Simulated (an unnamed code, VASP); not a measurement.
# One calculation of C3N4, two programs

```
C N
1.0
     2.37785    1.37285    3.40040
    -2.37785    1.37285    3.40040
     0.00000   -2.74571    3.40040
C N
3 4
Direct
  0.49031 0.49031 0.01886
  0.49031 0.01886 0.49031
  0.01886 0.49031 0.49031
  0.66045 0.16970 0.16970
  0.16970 0.16970 0.66045
  0.66568 0.66568 0.66568
  0.16970 0.66045 0.16970
```

Alike in both runs: functional PBEsol; k mesh 6 × 6 × 6; occupations gaussian, width 0.02 eV; no spin polarisation.

The unnamed code relaxed the structure, and its values are those at the end. VASP's run is a single point on that final structure, the one shown.

|  | VASP | unnamed code |
| --- | --- | --- |
| version | VASP 6.6.1 | unnamed code |
| potentials or method | VASP PAW PBE potentials, release 64 (C, N) | scalar-relativistic, plane waves, PAW |
| plane-wave cutoff (eV) | 520 | 420 |
| valence electrons in the cell | 32 | 32 |

VASP gave:

```
gap on the k mesh at the Fermi level (eV) : 1.24
least direct gap on the mesh (eV)         : 1.24
pressure (GPa)                            : 0.7
rms of the force components (eV/Å)        : 0.044
```

Question: What did the unnamed code give for the same quantities?

Answer: gap on the k mesh at the Fermi level (eV): 1.27; least direct gap on the mesh (eV): 1.27; pressure (GPa): 0.0; rms of the force components (eV/Å): 0.000.

VASP's potentials were made for PBE, not for PBEsol.

Cost of the runs:

- unnamed code: 39 s of wall time on 2 threads of an Arm Neoverse V2, started by `dft run input.yaml --threads 2 --pin off --max-ram 5120MiB --backend cpu --events-out ev --progress --plain --runs-dir out`.

Each time is that of a single run on a host shared with other jobs, which can slow it. The unnamed code's time covers its whole relaxation, of 15 steps. The unnamed code was a development build.
